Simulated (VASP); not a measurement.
A run of VASP 6.6.1 is set up as follows.

The input INCAR:

```
SYSTEM = Co14NiW5
  PREC = Accurate
  ENCUT = 400
  EDIFF = 1E-6
  ISMEAR = -1
  SIGMA = 0.2025
  LREAL = Auto
  LASPH = .True.
  NELM = 120
  ALGO = Normal
  ISIF = 2
  LWAVE = .False.
  LCHARG = .True.
  GGA = PE
  LELF = .True.
  LVHAR = .True.
  NBANDS = 119
  ISYM = -1
  GGA_COMPAT = .False.
```

File KPOINTS:

```
explicit points
1
Reciprocal
  0.25000000   0.25000000   0.25000000 1
```

POSCAR

```
Co14NiW5
1.0
    6.4067140000     -0.0639040000     -0.2633820000
   -0.0639040000      6.1558140000      0.0545630000
   -0.2633820000      0.0545630000      6.6380590000
Co W Ni
14 5 1
Direct
    0.7337855070      1.0125379444      0.4603224808
    0.5320535240      0.2414509336      0.6444900586
    0.2395107320      0.5387109446      0.8051118754
    0.3132042444      0.3764867439      0.2340896810
    0.4461856196      0.6579480567      0.5162507054
    0.4831419660      0.1006947421      0.2058098143
    0.2744059714      0.7644282626      0.1377753790
   -0.0873566776      0.2034983281      0.8407840823
    0.9744061670      0.5301062069      0.1143309904
    0.6068875988      0.4203953437     -0.0407418436
    0.3270964524     -0.0042864775      0.4733707852
    0.6691220184      0.7547679529      0.1688221348
    0.8023873170      0.5696581841      0.7166382698
    0.3296724453      0.1202704526      0.8805207172
    0.0978510476      0.6570968704      0.4287330119
    0.0932348576      0.8483424725      0.7809250073
    0.6180364396      0.8888981196      0.8129961974
    0.9361611784      1.0440295358      0.1601600136
    0.7205357914      0.4228449868      0.3918045119
    0.1159955069      0.2311532402      0.5218595849
```

Potentials or basis: VASP PAW PBE potentials, release 64 (Co, W_sv, Ni).

The run is started by

```sh
$ cat potpaw_PBE.64/Co/POTCAR potpaw_PBE.64/W_sv/POTCAR potpaw_PBE.64/Ni/POTCAR > POTCAR
$ mpirun -np 1 vasp_std > vasp.out
```

Estimate the pressure.

-4.3 GPa.

Estimate the largest force.

3.559 eV/Å.

Forces on the atoms (eV/Å):
```
Co   0.976 -1.168  0.874
Co   0.220  2.011  0.398
Co   1.197 -2.876  0.748
Co  -0.915  1.739 -0.134
Co   2.705 -1.126  0.267
Co   2.315 -1.141 -1.626
Co   0.858  1.028 -0.673
Co  -0.720  0.403 -0.834
Co  -0.697 -0.901 -2.120
Co  -0.382 -0.434  1.297
Co   0.678 -1.740 -0.473
Co  -0.312  0.168  0.495
Co   0.818  0.165 -0.448
Co  -1.174  0.798  0.927
W   -2.423  0.157  0.141
W   -2.293  2.040  0.628
W   -0.083 -0.092  1.097
W    1.298 -0.249  0.579
W    0.507 -1.045 -2.119
Ni  -2.571  2.261  0.973
```

Caveat: the atoms stand as in a frame of molecular dynamics; spin-orbit coupling is left out, which moves the levels of the heavy elements; the run has no spin polarisation. Spin polarisation is off, so any magnetic state and its effect on volume and gap are missing.

Run time: the PBE single point behind this (20 atoms in its input) needed 3.4 min (wall time) on one MPI rank of AMD EPYC 7R13. The host was shared with other jobs.
